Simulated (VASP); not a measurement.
Runs of VASP 6.6.1 on Tc. The structure is that of space group P6_3/mmc (No. 194), or close to it. The cells are those of the table. 

| cell | gap on the mesh (eV) | pressure (GPa) |
| --- | --- | --- |
| a = 2.740, b = 2.740, c = 4.486 Å, angles 90.0, 90.0, 120.0°, 2 atoms | none | -18.1 |
| a = 2.795, b = 2.795, c = 4.398 Å, angles 90.0, 90.0, 120.0°, 2 atoms | none | -23.0 |
| a = 2.794, b = 2.794, c = 4.484 Å, angles 90.0, 90.0, 120.0°, 2 atoms | none | -27.4 |
| a = 2.767, b = 2.767, c = 4.398 Å, angles 90.0, 90.0, 120.0°, 2 atoms | none | (a) |

Alike in all rows: task electric field gradients; level LDA; potentials or basis VASP PAW LDA potentials, release 64 (Tc_pv); no spin polarisation; k mesh 17 × 17 × 9; cutoff (eV) 400; smearing fermi-dirac 0.08 eV.

Q: Estimate the missing entries.

A: (a) -18.2.

Caveats: the cell stands under tension (at least some runs); the stress differs along the axes, from -23 to -15 GPa (at least some runs).

A k mesh can miss the band edges, and the runs leave out spin-orbit coupling on Tc.

A gap of «none» marks levels without a gap at the run's occupations.

Run times: 4 timed runs behind this (inputs of 2 atoms) took 48 to 61 s of wall time each, on one MPI rank of Intel Xeon 8481C. Launch command: `mpirun -np 1 vasp_std > vasp.out`. The hosts were shared, so the times are rough.
